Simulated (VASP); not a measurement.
# ZnS (R3m) in VASP: a series of runs

Runs on ZnS. Level: PBE. Tasks: single point.

Program: VASP 6.6.1. These are calculated values, not measurements. Logs are shortened: lines on timing, memory, paths and dates and some standing lists are left out, and cuts for length are marked.

**1. The cell of the first run**

Symmetry: R3m, No. 160, trigonal system. The conventional cell has a = 3.849 Å, b = 3.849 Å, c = 28.283 Å, α = 90.00°, β = 90.00°, γ = 120.00°. Within 3.1 Å of Zn (site symmetry 3m) lie 4 S at 2.36 Å. Zn (site symmetry 3m) has 6 S at 2.36 to 3.24 Å and 1 Zn at 3.14 Å within 3.3 Å. Zn (site symmetry 3m) has 4 S at 2.36 Å and 1 Zn at 3.14 Å within 3.2 Å. Within 3.3 Å of S (site symmetry 3m) lie 6 Zn at 2.36 to 3.24 Å and 1 S at 3.14 Å. Within 3.1 Å of S (site symmetry 3m) lie 4 Zn at 2.36 Å. Within 3.2 Å of S (site symmetry 3m) lie 4 Zn at 2.36 Å and 1 S at 3.14 Å.

**2. Single point, PBE (the part above a cut slid along it)**

INCAR

```
PREC = Accurate ; ENCUT = 520
EDIFF = 1E-6 ; ISMEAR = 0
SIGMA = 0.05 ; LREAL = F
LASPH = T ; NELM = 100
ALGO = Normal ; ISIF = 2
LWAVE = F ; LCHARG = F
GGA = PE ; ISYM = 0
NBANDS = 36
```

KPOINTS

```
Automatic mesh
0
Gamma
  8 8 3
```

POSCAR

```
ZnS
1.0
    2.7215639849     -2.7215639849      0.0000000000
    2.7215639849      0.0000000000     -2.7215639849
    7.2575039598      4.5359399749      4.5359399749
Zn S
3 3
Direct
    0.1805444444      0.1805444444      0.4583666667
    0.6249888889      0.6249888889      0.1250333333
   -0.2639000000     -0.2639000000      0.7917000000
    0.3749888889      0.3749888889      0.8750333333
    0.8194333333     -0.1805666667      0.5417000000
    0.2638777778      0.2638777778      0.2083666667
```

Potentials or basis: VASP PAW PBE potentials, release 64 (Zn, S).

Launch:

```sh
cat potpaw_PBE.64/Zn/POTCAR potpaw_PBE.64/S/POTCAR > POTCAR
mpirun -np 1 vasp_std > vasp.out
```

OUTCAR:

```text
PREC = Accurate
   ENCUT = 520
   EDIFF = 1E-6
   ISMEAR = 0
   LREAL = F
   LASPH = T
   NELM = 100
   ISIF = 2
   GGA = PE
   ISYM = 0

 ion  position               nearest neighbor table
   1  0.181  0.181  0.458-   5 2.36   5 2.36   5 2.36   6 2.36
   2  0.625  0.625  0.125-   6 2.36   6 2.36   6 2.36
   3  0.736  0.736  0.792-   4 2.36   4 2.36   4 2.36   5 2.36
   4  0.375  0.375  0.875-   3 2.36   3 2.36   3 2.36
   5  0.819  0.819  0.542-   1 2.36   1 2.36   1 2.36   3 2.36
   6  0.264  0.264  0.208-   2 2.36   1 2.36   2 2.36   2 2.36

IMPORTANT INFORMATION: All symmetrisations will be switched off!
NOSYMM: (Re-)initialisation of all symmetry stuff for point group C_1.

----------------------------------------------------------------------------------------

                                     Primitive cell

  volume of cell :     120.9503

  direct lattice vectors                    reciprocal lattice vectors
     2.721563985 -2.721563985  0.000000000     0.102065496 -0.265370289  0.102065496
     2.721563985  0.000000000 -2.721563985     0.102065496  0.102065496 -0.265370289
     7.257503960  4.535939975  4.535939975     0.061239298  0.061239298  0.061239298

  length of vectors
     3.848872698  3.848872698  9.686117212     0.302086281  0.302086281  0.106069575

  position of ions in fractional coordinates (direct lattice)
     0.180544444  0.180544444  0.458366667
     0.624988889  0.624988889  0.125033333
     0.736100000  0.736100000  0.791700000
     0.374988889  0.374988889  0.875033333
     0.819433333  0.819433333  0.541700000
     0.263877778  0.263877778  0.208366667

  ion indices of the primitive-cell ions
   primitive index   ion index
                 1           1
                 2           2
                 3           3
                 4           4
                 5           5
                 6           6

----------------------------------------------------------------------------------------

 KPOINTS: Automatic mesh

Automatic generation of k-mesh.
 Grid dimensions read from file:
 generate k-points for:    8    8    3

 Generating k-lattice:

  Cartesian coordinates                     Fractional coordinates (reciprocal lattice)
     0.012758187 -0.033171286  0.012758187     0.125000000  0.000000000 -0.000000000
     0.012758187  0.012758187 -0.033171286     0.000000000  0.125000000  0.000000000
     0.020413099  0.020413099  0.020413099     0.000000000  0.000000000  0.333333333

  Length of vectors
     0.037760785  0.037760785  0.035356525

  Shift w.r.t. Gamma in fractional coordinates (k-lattice)
     0.000000000  0.000000000  0.000000000

 -----------------------------------------------------------------------------
|                                                                             |
|           W    W    AA    RRRRR   N    N  II  N    N   GGGG   !!!           |
|           W    W   A  A   R    R  NN   N  II  NN   N  G    G  !!!           |
|           W    W  A    A  R    R  N N  N  II  N N  N  G       !!!           |
|           W WW W  AAAAAA  RRRRR   N  N N  II  N  N N  G  GGG   !            |
|           WW  WW  A    A  R   R   N   NN  II  N   NN  G    G                |
|           W    W  A    A  R    R  N    N  II  N    N   GGGG   !!!           |
|                                                                             |
|     Your reciprocal lattice and k-lattice belong to different lattice       |
|     classes:                                                                |
|                                                                             |
|        The reciprocal lattice is rhombohedral (trigonal),                   |
|        whereas your k-lattice is base-centered monoclinic.                  |
|                                                                             |
|     Results are often still useful ...                                      |
|                                                                             |
 -----------------------------------------------------------------------------

 WARNING: IBZKPT: internal override: KBLOWUP is changed to .FALSE.
      ... skipping the blow-up phase ...

 Subroutine IBZKPT returns following result:
 ===========================================

 Found     98 irreducible k-points:

 Following reciprocal coordinates:
            Coordinates               Weight
  0.000000  0.000000  0.000000      1.000000
  0.125000  0.000000 -0.000000      2.000000
  0.250000  0.000000 -0.000000      2.000000
  0.375000  0.000000 -0.000000      2.000000
  0.500000  0.000000 -0.000000      1.000000
  0.000000  0.125000 -0.000000      2.000000
[... 16 lines left out ...]
  0.125000  0.375000  0.000000      2.000000
  0.250000  0.375000  0.000000      2.000000
 [... further k-points ...]
   k-points           NKPTS =     98   k-points in BZ     NKDIM =     98   number of bands    NBANDS=     36
   number of dos      NEDOS =    301   number of ions     NIONS =      6
   total plane-waves  NPLWV =  64800
   dimension x,y,z NGX =    30 NGY =   30 NGZ =   72
   dimension x,y,z NGXF=    60 NGYF=   60 NGZF=  144
   ions per type =               3   3
   NGX,Y,Z   is equivalent  to a cutoff of  12.96, 12.96, 12.36 a.u.
   NGXF,Y,Z  is equivalent  to a cutoff of  25.92, 25.92, 24.72 a.u.
 SYSTEM =  unknown system
   PREC   = accura    normal or accurate (medium, high low for compatibility)
   ISTART =      0    job   : 0-new  1-cont  2-samecut
   ICHARG =      2    charge: 1-file 2-atom 10-const
   ISPIN  =      1    spin polarized calculation?
   LNONCOLLINEAR =      F non collinear calculations
   LSORBIT =      F    spin-orbit coupling
   LASPH  =      T    aspherical Exc in radial PAW
   ENCUT  =  520.0 eV  38.22 Ry    6.18 a.u.   7.16  7.16 18.01*2*pi/ulx,y,z
   NELM   =    100;   NELMIN=  2; NELMDL= -5     # of ELM steps
   EDIFF  = 0.1E-05   stopping-criterion for ELM
   LREAL  =      F    real-space projection
   EDIFFG = 0.1E-04   stopping-criterion for IOM
   NSW    =      0    number of steps for IOM
   IBRION =     -1    ionic relax: 0-MD 1-quasi-New 2-CG
   NFREE  =      0    steps in history (QN), initial steepest desc. (CG)
   ISIF   =      2    stress and relaxation
   ISYM   =      0    0-nonsym 1-usesym 2-fastsym
   POTIM  = 0.5000    time-step for ionic-motion
   TEBEG  =    0.0;   TEEND  =   0.0 temperature during run
   PSTRESS=    0.0 pullay stress
   NELECT =      54.0000    total number of electrons
   NUPDOWN=      -1.0000    fix difference up-down
   EMIN   =  10.00;   EMAX   =-10.00  energy-range for DOS
   EFERMI =   0.00;   METHOD = LEGACY
   ISMEAR =     0;   SIGMA  =   0.05  broadening in eV -4-tet -1-fermi 0-gaus
   EFERMI_NEDOS =   21; number of points for ismear=-14 and -15
   IALGO  =     38    algorithm
   IMIX   =      4    mixing-type and parameters
     AMIX     =   0.40;   BMIX     =  1.00
     AMIX_MAG =   1.60;   BMIX_MAG =  1.00
  volume/ion in A,a.u.               =      20.16       136.04
  Fermi-wavevector in a.u.,A,eV,Ry     =   1.251230  2.364482 21.300959  1.565576
  Thomas-Fermi vector in A             =   2.385187
   LORBIT       =      0    0 simple, 1 ext, 2 COOP (PROOUT), +10 PAW based schemes
   GGA     = PE    functional components
   LHFCALC =     F    Hartree Fock is set to
   AEXX    =    0.0000 exact exchange contribution
   IVDW    =     0    specifies the selected vdW correction
   LEPSILON=     F    determine dielectric tensor
   LRPA    =     F    only Hartree local field effects (RPA)
 non-spin polarized calculation
 Gauss-broadening in eV      SIGMA  =   0.05
  energy-cutoff  :      520.00
  volume of cell :      120.95
 maximum number of plane-waves:      3282
 NGX is ok and might be reduce to    30

 number of electron      53.9999995 magnetization

 Free energy of the ion-electron system (eV)
  ---------------------------------------------------
  ext. energy  EPLUGINS =         0.00000000
  ---------------------------------------------------
  free energy    TOTEN  =       -19.52788017 eV

  energy without entropy =      -19.52788017  energy(sigma->0) =      -19.52788017

 E-fermi :   2.5726     XC(G=0):  -9.5709

 val. band max:        2.3365080306   @ k =   0.0000   0.0000   0.0000
 cond. band min:       3.1754240477   @ k =   0.0000   0.0000   0.0000
 fundamental gap:      0.8389160171
 Fermi energy:         2.5725578856

 k-point     1 :       0.0000    0.0000    0.0000
  band No.  band energies     occupation
      1     -11.2337      2.00000
      2     -10.4574      2.00000
      3      -9.9470      2.00000
      4      -4.8434      2.00000
      5      -4.8434      2.00000
      6      -4.7079      2.00000
[... 28 lines left out ...]
     35       8.8885      0.00000
     36       8.8885      0.00000

 k-point     2 :       0.1250    0.0000   -0.0000
  band No.  band energies     occupation
      1     -11.1423      2.00000
      2     -10.3832      2.00000
      3      -9.8631      2.00000
      4      -4.8402      2.00000
      5      -4.8201      2.00000
      6      -4.6918      2.00000
[... 28 lines left out ...]
     35       8.8341      0.00000
     36       9.1477      0.00000

 k-point     3 :       0.2500    0.0000   -0.0000
  band No.  band energies     occupation
      1     -10.9053      2.00000
      2     -10.1941      2.00000
      3      -9.6492      2.00000
      4      -4.8181      2.00000
      5      -4.7668      2.00000
      6      -4.6468      2.00000
[... 28 lines left out ...]
     35       9.1196      0.00000
     36       9.8523      0.00000
[... 742 lines left out ...]
 k-point    23 :       0.1250    0.3750    0.0000
  band No.  band energies     occupation
      1     -10.7211      2.00000
      2     -10.0570      2.00000
      3      -9.4839      2.00000
      4      -4.7703      2.00000
      5      -4.7359      2.00000
      6      -4.6153      2.00000
[... 28 lines left out ...]
     35       9.4476      0.00000
     36      10.1072      0.00000

 k-point    24 :       0.2500    0.3750    0.0000
  band No.  band energies     occupation
      1     -10.7210      2.00000
      2     -10.0563      2.00000
      3      -9.4851      2.00000
      4      -4.7686      2.00000
      5      -4.7355      2.00000
      6      -4.6155      2.00000
[... 28 lines left out ...]
     35       9.4195      0.00000
     36       9.4738      0.00000

 [... further k-points ...]
[... 5 lines left out ...]
  --------------------------------------------------------------------------------------
  -------------------------------------------------------------------------------------
  Total        0.0074489      0.0059321      0.0059316      1.2738767      1.2732460      1.2738781
  in kB        0.0986722      0.0785799      0.0785736     16.8745068     16.8661521     16.8745246
  external PRESSURE =       0.0852753 kB  Pullay stress =       0.0000000 kB

 VOLUME and BASIS-vectors are now :
 -----------------------------------------------------------------------------
  energy-cutoff  :      520.00
  volume of cell :      120.95
      direct lattice vectors                 reciprocal lattice vectors
     2.721563985 -2.721563985  0.000000000     0.102065496 -0.265370289  0.102065496
     2.721563985  0.000000000 -2.721563985     0.102065496  0.102065496 -0.265370289
     7.257503960  4.535939975  4.535939975     0.061239298  0.061239298  0.061239298

 POSITION                                       TOTAL-FORCE (eV/Angst)
 -----------------------------------------------------------------------------------
      4.30932      1.58776      1.58776         0.164784      0.164114      0.164113
      4.30932     -1.13380     -1.13380         0.088230      0.088161      0.088162
      9.75245      1.58776      1.58776        -0.049522     -0.048650     -0.048650
      8.39167      2.94854      2.94854        -0.150918     -0.151229     -0.151229
      8.39167      0.22698      0.22698        -0.150793     -0.150814     -0.150813
      2.94854      0.22698      0.22698         0.098220      0.098417      0.098417
 -----------------------------------------------------------------------------------
    total drift:                               -0.000051     -0.000051     -0.000052

  FREE ENERGIE OF THE ION-ELECTRON SYSTEM (eV)
  ---------------------------------------------------
  free  energy   TOTEN  =       -19.5278801704 eV

  energy  without entropy=      -19.5278801704  energy(sigma->0) =      -19.52788017
```

It took 4.9 min on 1 thread of Intel Xeon 6975P-C (Granite Rapids), shared host; peak memory 0.44 GiB.

Results:

```yaml
Free_energy: -19.5279 eV
Pressure: 0.0 GPa
Largest_force: 0.285 eV/Å
Band_gap_on_the_k_mesh: 0.84 eV
```

Forces on the atoms (eV/Å):
```
Zn   0.165  0.164  0.164
Zn   0.088  0.088  0.088
Zn  -0.050 -0.049 -0.049
S   -0.151 -0.151 -0.151
S   -0.151 -0.151 -0.151
S    0.098  0.098  0.098
```

Caveat: the cell differs from its parent crystal (the part above a cut slid along it).

**3. Single point, PBE (the part above a cut slid along it)**

INCAR

```
ALGO = Normal ; EDIFF = 1E-6
ENCUT = 520 ; GGA = PE
ISIF = 2 ; ISMEAR = 0
ISYM = 0 ; LASPH = T
LCHARG = T ; LELF = T
LREAL = F ; LVHAR = T
LWAVE = F ; NBANDS = 36
NELM = 100 ; PREC = Accurate
SIGMA = 0.05
```

KPOINTS

```
k-points
0
Gamma
  8 8 3
```

POSCAR

```
ZnS
1.0
    2.7215639849     -2.7215639849      0.0000000000
    2.7215639849      0.0000000000     -2.7215639849
    9.0718799498      3.6287519800      3.6287519800
Zn S
3 3
Direct
    0.0277555556      0.0277555556      0.4583666667
    0.5833111111      0.5833111111      0.1250333333
   -0.5278000000     -0.5278000000      0.7917000000
    0.0833111111      0.0833111111      0.8750333333
    0.6388666667     -0.3611333333      0.5417000000
    0.1944222222      0.1944222222      0.2083666667
```

Potentials or basis: VASP PAW PBE potentials, release 64 (Zn, S).

Launch:

```sh
cat potpaw_PBE.64/Zn/POTCAR potpaw_PBE.64/S/POTCAR > POTCAR
mpirun -np 1 vasp_std > vasp.out
```

It took 3.9 min on 1 thread of Intel Xeon 6975P-C (Granite Rapids), shared host; peak memory 0.44 GiB.

It converged, with:

| Item | Value |
| --- | --- |
| Free energy | -19.8605 eV |
| Pressure | -0.9 GPa |
| Largest force | 0.436 eV/Å |
| Band gap on the k mesh | 1.51 eV |

Forces on the atoms (eV/Å):
```
Zn   0.165  0.166  0.166
Zn   0.040  0.040  0.040
Zn   0.015  0.014  0.014
S    0.212  0.212  0.212
S   -0.181 -0.181 -0.181
S   -0.251 -0.252 -0.252
```

Stress tensor (GPa, compression positive):
```
-0.90  0.63  0.63
 0.63 -0.90  0.63
 0.63  0.63 -0.90
```

Levels at points of the mesh, in eV from the valence-band top:
| k point | band 23 | band 24 | band 25 | band 26 | band 27 | band 28 | band 29 | band 30 | band 31 | band 32 |
| --- | --- | --- | --- | --- | --- | --- | --- | --- | --- | --- |
| (0.00, 0.00, 0.00) | -0.53 | -0.53 | -0.04 | -0.04 | 0.00 | 1.51 | 3.04 | 3.41 | 6.19 | 6.19 |
| (0.50, 0.00, 0.00) | -2.32 | -1.75 | -1.48 | -1.09 | -0.88 | 1.82 | 3.70 | 4.23 | 4.73 | 5.82 |
| (0.00, 0.50, 0.00) | -2.32 | -1.75 | -1.48 | -1.09 | -0.88 | 1.82 | 3.70 | 4.23 | 4.73 | 5.82 |
| (0.50, 0.50, 0.00) | -2.32 | -1.75 | -1.48 | -1.09 | -0.88 | 1.82 | 3.70 | 4.23 | 4.73 | 5.82 |

Caveat: the cell differs from its parent crystal (the part above a cut slid along it).
